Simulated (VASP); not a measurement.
# Ba (Cmmm) in VASP: a series of runs

The runs below take Ba through single point, with r2SCAN.

Program: VASP 6.6.1. These are calculated values, not measurements. Logs are shortened: lines on timing, memory, paths and dates and some standing lists are left out, and cuts for length are marked.

## Step 1: The cell of the first run

Symmetry: Cmmm, No. 65, orthorhombic system. The conventional cell has a = 3.851 Å, b = 7.191 Å, c = 5.871 Å, α = 90.00°, β = 90.00°, γ = 90.00°. Within 5.1 Å of Ba (site symmetry mmm) lie 6 Ba at 3.85 to 4.08 Å.

## Step 2: Single point, r2SCAN (strain -0.015 along x and y, +0.030 along z)

Contents of POSCAR:

```
Ba
1.0
    1.9256750000     -3.5952500000      0.0000000000
    1.9256750000      3.5952500000      0.0000000000
    0.0000000000      0.0000000000      5.8710000000
Ba
1
Direct
    0.0000000000      0.0000000000      0.0000000000
```

Contents of INCAR.step1:

```
PREC     = Accurate       # precision mode
ENCUT    = 520            # plane-wave cutoff, eV
ISMEAR   = 0              # smearing method
SIGMA    = 0.15           # smearing width, eV
LREAL    = False          # projectors in reciprocal space
LASPH    = True           # aspherical terms in the spheres
NELM     = 60             # most SCF steps
NBANDS   = 11             # bands
GGA      = PE             # functional
ALGO     = Normal         # electronic algorithm
EDIFF    = 1E-4           # SCF threshold, eV
LWAVE    = True           # write WAVECAR
LCHARG   = False          # write CHGCAR
```

Contents of INCAR.step2:

```
PREC     = Accurate       # precision mode
ENCUT    = 520            # plane-wave cutoff, eV
EDIFF    = 1E-6           # SCF threshold, eV
ISMEAR   = 0              # smearing method
SIGMA    = 0.15           # smearing width, eV
LREAL    = False          # projectors in reciprocal space
LASPH    = True           # aspherical terms in the spheres
NELM     = 60             # most SCF steps
ALGO     = Normal         # electronic algorithm
ISIF     = 2              # what is computed and relaxed
LWAVE    = False          # write WAVECAR
LCHARG   = False          # write CHGCAR
METAGGA  = R2SCAN         # meta-GGA
LMIXTAU  = True         
NBANDS   = 11             # bands
ISTART   = 1
```

Contents of KPOINTS:

```
regular mesh
0
Gamma
  14 14 8
```

Potentials or basis: VASP PAW PBE potentials, release 64 (Ba_sv).

Launch:

```console
> cat potpaw_PBE.64/Ba_sv/POTCAR > POTCAR
> cp INCAR.step1 INCAR
> mpirun -np 1 vasp_std > vasp.out
> cp INCAR.step2 INCAR
> mpirun -np 1 vasp_std > vasp.out
```

OUTCAR:

```text
PREC = Accurate
   ENCUT = 520
   EDIFF = 1E-6
   ISMEAR = 0
   LREAL = False
   LASPH = True
   NELM = 60
   ISIF = 2
   METAGGA = R2SCAN
   ISTART = 1

 ion  position               nearest neighbor table
   1  0.000  0.000  0.000-

  LATTYP: Found a base centered orthorhombic cell.
 ALAT       =     3.8513500000
 B/A-ratio  =     1.8670076726
 C/A-ratio  =     1.5244005349

  Lattice vectors:

 A1 = (   1.9256750000,  -3.5952500000,   0.0000000000)
 A2 = (   1.9256750000,   3.5952500000,   0.0000000000)
 A3 = (   0.0000000000,   0.0000000000,   5.8710000000)

Analysis of symmetry for initial positions (statically):
=====================================================================
 Subroutine PRICEL returns:
 Original cell was already a primitive cell.

 Routine SETGRP: Setting up the symmetry group for a
 base centered orthorhombic supercell.

 Subroutine GETGRP returns: Found  8 space group operations
 (whereof  8 operations were pure point group operations)
 out of a pool of  8 trial point group operations.

The static configuration has the point symmetry D_2h.

Analysis of symmetry for dynamics (positions and initial velocities):
=====================================================================
 Subroutine PRICEL returns:
 Original cell was already a primitive cell.

 Routine SETGRP: Setting up the symmetry group for a
 base centered orthorhombic supercell.

 Subroutine GETGRP returns: Found  8 space group operations
 (whereof  8 operations were pure point group operations)
 out of a pool of  8 trial point group operations.

The dynamic configuration has the point symmetry D_2h.

 Subroutine INISYM returns: Found  8 space group operations
 (whereof  8 operations are pure point group operations),
 and found     1 'primitive' translations

----------------------------------------------------------------------------------------

                                     Primitive cell

  volume of cell :      81.2932

  direct lattice vectors                    reciprocal lattice vectors
     1.925675000 -3.595250000  0.000000000     0.259649214 -0.139072387  0.000000000
     1.925675000  3.595250000  0.000000000     0.259649214  0.139072387  0.000000000
     0.000000000  0.000000000  5.871000000     0.000000000  0.000000000  0.170328734

  length of vectors
     4.078485843  4.078485843  5.871000000     0.294548541  0.294548541  0.170328734

  position of ions in fractional coordinates (direct lattice)
     0.000000000  0.000000000  0.000000000

  ion indices of the primitive-cell ions
   primitive index   ion index
                 1           1

----------------------------------------------------------------------------------------

 KPOINTS: regular mesh

Automatic generation of k-mesh.
 Grid dimensions read from file:
 generate k-points for:   14   14    8

 Generating k-lattice:

  Cartesian coordinates                     Fractional coordinates (reciprocal lattice)
     0.018546372 -0.009933742  0.000000000     0.071428571 -0.000000000  0.000000000
     0.018546372  0.009933742  0.000000000    -0.000000000  0.071428571  0.000000000
     0.000000000  0.000000000  0.021291092     0.000000000  0.000000000  0.125000000

  Length of vectors
     0.021039182  0.021039182  0.021291092

  Shift w.r.t. Gamma in fractional coordinates (k-lattice)
     0.000000000  0.000000000  0.000000000

 Subroutine IBZKPT returns following result:
 ===========================================

 Found    285 irreducible k-points:

 Following reciprocal coordinates:
            Coordinates               Weight
  0.000000  0.000000  0.000000      1.000000
  0.071429  0.000000  0.000000      4.000000
  0.142857  0.000000  0.000000      4.000000
  0.214286  0.000000  0.000000      4.000000
  0.285714 -0.000000  0.000000      4.000000
  0.357143  0.000000  0.000000      4.000000
[... 16 lines left out ...]
  0.214286  0.142857  0.000000      4.000000
  0.285714  0.142857  0.000000      4.000000
 [... further k-points ...]
   k-points           NKPTS =    285   k-points in BZ     NKDIM =    285   number of bands    NBANDS=     11
   number of dos      NEDOS =    301   number of ions     NIONS =      1
   total plane-waves  NPLWV =  43200
   dimension x,y,z NGX =    30 NGY =   30 NGZ =   48
   dimension x,y,z NGXF=    60 NGYF=   60 NGZF=   96
   ions per type =               1
   NGX,Y,Z   is equivalent  to a cutoff of  12.23, 12.23, 13.59 a.u.
   NGXF,Y,Z  is equivalent  to a cutoff of  24.46, 24.46, 27.18 a.u.
 SYSTEM =  unknown system
   PREC   = accura    normal or accurate (medium, high low for compatibility)
   ISTART =      1    job   : 0-new  1-cont  2-samecut
   ICHARG =      0    charge: 1-file 2-atom 10-const
   ISPIN  =      1    spin polarized calculation?
   LNONCOLLINEAR =      F non collinear calculations
   LSORBIT =      F    spin-orbit coupling
   LASPH  =      T    aspherical Exc in radial PAW
   ENCUT  =  520.0 eV  38.22 Ry    6.18 a.u.   7.58  7.58 10.92*2*pi/ulx,y,z
   NELM   =     60;   NELMIN=  2; NELMDL=  0     # of ELM steps
   EDIFF  = 0.1E-05   stopping-criterion for ELM
   LREAL  =      F    real-space projection
   EDIFFG = 0.1E-04   stopping-criterion for IOM
   NSW    =      0    number of steps for IOM
   IBRION =     -1    ionic relax: 0-MD 1-quasi-New 2-CG
   NFREE  =      0    steps in history (QN), initial steepest desc. (CG)
   ISIF   =      2    stress and relaxation
   ISYM   =      2    0-nonsym 1-usesym 2-fastsym
   POTIM  = 0.5000    time-step for ionic-motion
   TEBEG  =    0.0;   TEEND  =   0.0 temperature during run
   PSTRESS=    0.0 pullay stress
   NELECT =      10.0000    total number of electrons
   NUPDOWN=      -1.0000    fix difference up-down
   EMIN   =  10.00;   EMAX   =-10.00  energy-range for DOS
   EFERMI =   0.00;   METHOD = LEGACY
   ISMEAR =     0;   SIGMA  =   0.15  broadening in eV -4-tet -1-fermi 0-gaus
   EFERMI_NEDOS =   21; number of points for ismear=-14 and -15
   IALGO  =     38    algorithm
   IMIX   =      4    mixing-type and parameters
     AMIX     =   0.40;   BMIX     =  1.00
     AMIX_MAG =   1.60;   BMIX_MAG =  1.00
  volume/ion in A,a.u.               =      81.29       548.59
  Fermi-wavevector in a.u.,A,eV,Ry     =   0.814186  1.538588  9.019279  0.662898
  Thomas-Fermi vector in A             =   1.924047
   LORBIT       =      0    0 simple, 1 ext, 2 COOP (PROOUT), +10 PAW based schemes
   METAGGA = R2SCAN    functional components
   LHFCALC =     F    Hartree Fock is set to
   AEXX    =    0.0000 exact exchange contribution
   IVDW    =     0    specifies the selected vdW correction
   LEPSILON=     F    determine dielectric tensor
   LRPA    =     F    only Hartree local field effects (RPA)
 non-spin polarized calculation
 Gauss-broadening in eV      SIGMA  =   0.15
  energy-cutoff  :      520.00
  volume of cell :       81.29
 maximum number of plane-waves:      2210
   NGX = 15   NGY = 15   NGZ = 21

 number of electron      10.0000000 magnetization

 Free energy of the ion-electron system (eV)
  ---------------------------------------------------
  ext. energy  EPLUGINS =         0.00000000
  ---------------------------------------------------
  free energy    TOTEN  =       -25.73278745 eV

  energy without entropy =      -25.70368056  energy(sigma->0) =      -25.71823400

 E-fermi :   0.7906     XC(G=0):  -6.8022

 val. band max:        0.7882467339   @ k =  -0.4286   0.1429   0.5000
 cond. band min:       0.7945054319   @ k =  -0.4286   0.2143   0.5000
 fundamental gap:      0.0062586981
 Fermi energy:         0.7905707479

 k-point     1 :       0.0000    0.0000    0.0000
  band No.  band energies     occupation
      1     -29.4004      2.00000
      2     -14.2374      2.00000
      3     -13.6931      2.00000
      4     -13.6204      2.00000
      5      -1.6627      2.00000
      6       0.7070      1.56902
      7       2.4853      0.00000
      8       3.4891      0.00000
      9       3.9445      0.00000
     10       5.2568      0.00000
     11       5.5551      0.00000

 k-point     2 :       0.0714    0.0000    0.0000
  band No.  band energies     occupation
      1     -29.3940      2.00000
      2     -14.2292      2.00000
      3     -13.7157      2.00000
      4     -13.6691      2.00000
      5      -1.5389      2.00000
      6       0.7996      0.93179
      7       2.5429      0.00000
      8       3.3188      0.00000
      9       3.6522      0.00000
     10       5.2527      0.00000
     11       5.8076      0.00000

 k-point     3 :       0.1429    0.0000    0.0000
  band No.  band energies     occupation
      1     -29.3761      2.00000
      2     -14.2062      2.00000
      3     -13.8548      2.00000
      4     -13.7251      2.00000
      5      -1.1971      2.00000
      6       1.0577      0.01177
      7       2.4445      0.00000
      8       3.1068      0.00000
      9       3.3010      0.00000
     10       5.1143      0.00000
     11       6.3651      0.00000

 k-point     4 :       0.2143    0.0000    0.0000
  band No.  band energies     occupation
      1     -29.3499      2.00000
      2     -14.1726      2.00000
      3     -14.0767      2.00000
      4     -13.7738      2.00000
      5      -0.7195      2.00000
      6       1.3222      0.00000
      7       2.2343      0.00000
      8       2.5623      0.00000
      9       3.8176      0.00000
     10       4.9143      0.00000
     11       6.8922      0.00000
[... 239 lines left out ...]
 k-point    22 :       0.1429    0.1429    0.0000
  band No.  band energies     occupation
      1     -29.3314      2.00000
      2     -14.2290      2.00000
      3     -14.1499      2.00000
      4     -13.7896      2.00000
      5      -0.3970      2.00000
      6       1.6878      0.00000
      7       1.7282      0.00000
      8       2.3114      0.00000
      9       4.2908      0.00000
     10       4.7475      0.00000
     11       7.2786      0.00000

 k-point    23 :       0.2143    0.1429    0.0000
  band No.  band energies     occupation
      1     -29.3048      2.00000
      2     -14.4224      2.00000
      3     -14.1156      2.00000
      4     -13.8512      2.00000
      5       0.1447      2.00000
      6       1.3509      0.00000
      7       1.9660      0.00000
      8       2.2019      0.00000
      9       4.4036      0.00000
     10       5.1321      0.00000
     11       7.4557      0.00000

 k-point    24 :       0.2857    0.1429    0.0000
  band No.  band energies     occupation
      1     -29.2823      2.00000
      2     -14.5687      2.00000
      3     -14.0862      2.00000
      4     -13.9191      2.00000
      5       0.4569      1.99835
      6       1.4194      0.00000
      7       1.7277      0.00000
      8       2.7403      0.00000
      9       4.0612      0.00000
     10       5.4975      0.00000
     11       7.5141      0.00000

 [... further k-points ...]

------------------------ aborting loop because EDIFF is reached ----------------------------------------

  FORCE on cell =-STRESS in cart. coord.  units (eV):
  Direction    XX          YY          ZZ          XY          YZ          ZX
  --------------------------------------------------------------------------------------
  -------------------------------------------------------------------------------------
  Total        1.6337224      0.9522541     -1.1728719     -0.0000000      0.0000000      0.0000000
  in kB       32.1984283     18.7676230    -23.1156970     -0.0000000      0.0000000      0.0000000
  external PRESSURE =       9.2834514 kB  Pullay stress =       0.0000000 kB

 VOLUME and BASIS-vectors are now :
 -----------------------------------------------------------------------------
  energy-cutoff  :      520.00
  volume of cell :       81.29
      direct lattice vectors                 reciprocal lattice vectors
     1.925675000 -3.595250000  0.000000000     0.259649214 -0.139072387  0.000000000
     1.925675000  3.595250000  0.000000000     0.259649214  0.139072387  0.000000000
     0.000000000  0.000000000  5.871000000     0.000000000  0.000000000  0.170328734

 POSITION                                       TOTAL-FORCE (eV/Angst)
 -----------------------------------------------------------------------------------
      0.00000      0.00000      0.00000        -0.000000      0.000000      0.000000
 -----------------------------------------------------------------------------------
    total drift:                                0.000000      0.000000      0.000000

  FREE ENERGIE OF THE ION-ELECTRON SYSTEM (eV)
  ---------------------------------------------------
  free  energy   TOTEN  =       -25.7327874471 eV

  energy  without entropy=      -25.7036805561  energy(sigma->0) =      -25.71823400
```

Run time: 9.2 min. Hardware: 1 thread of Intel Xeon 6975P-C (Granite Rapids), shared host; peak memory 0.4 GiB.

Results:

```
Free energy            : -25.7328 eV
Pressure               : 0.9 GPa
Band gap on the k mesh : zero (bands 5 and 6 overlap by 1.22 eV)
```

Stress tensor (GPa, compression positive):
```
 3.22  0.00  0.00
 0.00  1.88  0.00
 0.00  0.00 -2.31
```

Levels at points of the mesh, in eV from the Fermi level:
```
           k point  band 3  band 4  band 5  band 6  band 7  band 8
(0.00, 0.00, 0.00)  -14.48  -14.41   -2.45   -0.08    1.69    2.70
(0.50, 0.00, 0.00)  -14.86  -14.70   -0.86    0.65    1.82    1.95
(0.50, 0.50, 0.00)  -14.90  -14.57   -0.72    0.63    1.47    1.52
(0.00, 0.00, 0.50)  -14.48  -14.41   -1.84   -0.34    1.71    2.21
(0.50, 0.00, 0.50)  -14.87  -14.70   -0.74   -0.12    3.25    3.35
(0.50, 0.50, 0.50)  -14.91  -14.57   -0.59   -0.22    2.81    2.92
```

Caveat: the cell differs from its parent crystal (strain -0.015 along x and y, +0.030 along z); the stress differs along the axes, from -2 to 3 GPa; the PAW data sets were made with another functional, which shifts forces and pressure a little; spin-orbit coupling is left out, which moves the levels of the heavy elements.

(Continued in part 2 of 3.)
